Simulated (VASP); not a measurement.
Here is a VASP 6.6.1 calculation.

INCAR

```
  ALGO = Fast
  EDIFF = 1E-6
  EDIFFG = -0.01
  ENCUT = 600
  GGA = PE
  IBRION = 2
  ISIF = 3
  ISMEAR = 0
  IVDW = 12
  LASPH = T
  LCHARG = F
  LREAL = F
  LWAVE = F
  NELM = 60
  NSW = 80
  PREC = Accurate
  SIGMA = 0.1
```

File KPOINTS:

```
k-points
0
Gamma
  12 12 4
```

POSCAR

```
Y
1.0
    3.8363009362      0.0000000000      0.0000000000
   -1.9181504681      3.3223340673      0.0000000000
    0.0000000000      0.0000000000     12.5957743648
Y
4
Direct
    0.0000000000      0.0000000000      0.0000000000
    0.3333333333      0.6666666667      0.2500000000
    0.0000000000      0.0000000000      0.5000000000
    0.6666666667      0.3333333333      0.7500000000
```

Potentials or basis: VASP PAW PBE potentials, release 64 (Y_sv).

The run is started by

```bash
$ cat potpaw_PBE.64/Y_sv/POTCAR > POTCAR
$ mpirun -np 1 vasp_std > vasp.out
```

Q: Estimate the relaxed cell.

A: a = 3.540 Å, b = 3.540 Å, c = 11.411 Å, α = 90.00°, β = 90.00°, γ = 120.00°.

Q: Estimate the dispersion energy per atom.

A: -0.356 eV.

Final structure:
```
Y
1.0
     3.53988    0.00000    0.00000
    -1.76994    3.06562    0.00000
     0.00000    0.00000   11.41050
Y
4
Direct
  0.00000 0.00000 0.00000
  0.33333 0.66667 0.25000
  0.00000 0.00000 0.50000
  0.66667 0.33333 0.75000
```

Run time: the PBE+D3(BJ) cell relaxation behind this (4 atoms in its input) needed 60 min (wall time) on one MPI rank of Intel Xeon 8259CL. The host was shared with other jobs.
